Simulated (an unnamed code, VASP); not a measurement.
# ZnS: VASP beside the unnamed code

INCAR

```
  PREC = Accurate
  ENCUT = 400
  EDIFF = 1E-6
  ISMEAR = 0
  SIGMA = 0.05
  LREAL = False
  LASPH = True
  NELM = 120
  ALGO = Normal
  ISIF = 2
  LWAVE = False
  LCHARG = False
  LDIPOL = True
  IDIPOL = 3
  DIPOL = 0.5 0.5 0.412
  GGA = PE
  IVDW = 12
  NBANDS = 86
  GGA_COMPAT = False
  NELMDL = -8
```

The input KPOINTS:

```
Automatic mesh
0
Gamma
  2 3 1
```

Contents of POSCAR:

```
ZnS
1.0
    7.5878855742      0.0000000000      0.0000000000
    0.0000000000      6.2354893669      0.0000000000
    0.0000000000      0.0000000000     24.7115677788
Zn S
8 8
Direct
    0.5000000000      0.9943873708      0.3237350245
    0.0000000000      0.9943873708      0.3237350245
    0.7500000000      0.4943873708      0.3680550350
    0.2500000000      0.4943873708      0.3680550350
    0.7560979523      0.9868642785      0.4598376732
    0.2407337892      0.9884450005      0.4597509626
    0.0003256622      0.4444918272      0.4832113330
    0.5007716535      0.4693329242      0.4993841956
    0.5000000000      0.6206126292      0.3237350245
    0.0000000000      0.6206126292      0.3237350245
    0.7500000000      0.1206126292      0.3680550350
    0.2500000000      0.1206126292      0.3680550350
    0.7485736608      0.6123067167      0.4584058075
    0.2526496120      0.6132582501      0.4593468183
   -0.0018861081      0.1015245890      0.5071244547
    0.4986098651      0.1015582814      0.5030514137
```

Input for the unnamed code:

```yaml
crystal:
  lattice:
    - [7.5878855742, 0.0, 0.0]
    - [0.0, 6.2354893669, 0.0]
    - [0.0, 0.0, 24.7115677788]
  atoms:
    - { symbol: Zn, position: [0.5, 0.9943873708, 0.3237350245] }
    - { symbol: Zn, position: [0.0, 0.9943873708, 0.3237350245] }
    - { symbol: S, position: [0.5, 0.6206126292, 0.3237350245] }
    - { symbol: S, position: [0.0, 0.6206126292, 0.3237350245] }
    - { symbol: Zn, position: [0.75, 0.4943873708, 0.368055035] }
    - { symbol: Zn, position: [0.25, 0.4943873708, 0.368055035] }
    - { symbol: S, position: [0.75, 0.1206126292, 0.368055035] }
    - { symbol: S, position: [0.25, 0.1206126292, 0.368055035] }
    - { symbol: Zn, position: [0.7560979523, 0.9868642785, 0.4598376732] }
    - { symbol: Zn, position: [0.2407337892, 0.9884450005, 0.4597509626] }
    - { symbol: S, position: [0.7485736608, 0.6123067167, 0.4584058075] }
    - { symbol: S, position: [0.252649612, 0.6132582501, 0.4593468183] }
    - { symbol: Zn, position: [0.0003256622, 0.4444918272, 0.483211333] }
    - { symbol: Zn, position: [0.5007716535, 0.4693329242, 0.4993841956] }
    - { symbol: S, position: [-0.0018861081, 0.101524589, 0.5071244547] }
    - { symbol: S, position: [0.4986098651, 0.1015582814, 0.5030514137] }
basis:
  ecutwfc: 420
kpoints:
  mp_grid: { grid: [2, 3, 1] }
hamiltonian:
  xc: pbe
  dispersion: d3bj
scf:
  occupations: { method: gaussian, width: 0.05 }
output:
  forces: true
  eigenvalues: true
  write_density: true
  volumetric_format: npy
efield:
  axis: 3
  dipole_correction: true
  ramp_width: 0.04
```

Alike in both runs: task single point; functional PBE; dispersion D3(BJ); k mesh 2 × 3 × 1; occupations gaussian, width 0.05 eV; no spin polarisation.

```csv
,VASP,unnamed code
version,VASP 6.6.1,unnamed code
potentials or method,"VASP PAW PBE potentials, release 64 (Zn, S)","scalar-relativistic, plane waves, PAW"
plane-wave cutoff (eV),400,420
valence electrons in the cell,144,144
```

The unnamed code gave:

```
gap on the k mesh at the Fermi level (eV) : 1.58
least direct gap on the mesh (eV)         : 1.58
rms of the force components (eV/Å)        : 0.430
```

Q: What did VASP give for the same quantities?

A: gap on the k mesh at the Fermi level (eV): 1.57; least direct gap on the mesh (eV): 1.57; rms of the force components (eV/Å): 0.431.

How long it took:

- unnamed code: 13 s of wall time on 4 threads of an Intel Xeon Platinum 8488C (Sapphire Rapids), started by `dft run input.yaml --threads 4 --pin off --max-ram 12288MiB --backend cpu --events-out ev --progress --plain --runs-dir out`.

Each time is that of a single run on a shared host, so it is rough. A time includes anything else that the run computed. The unnamed code was a development build.
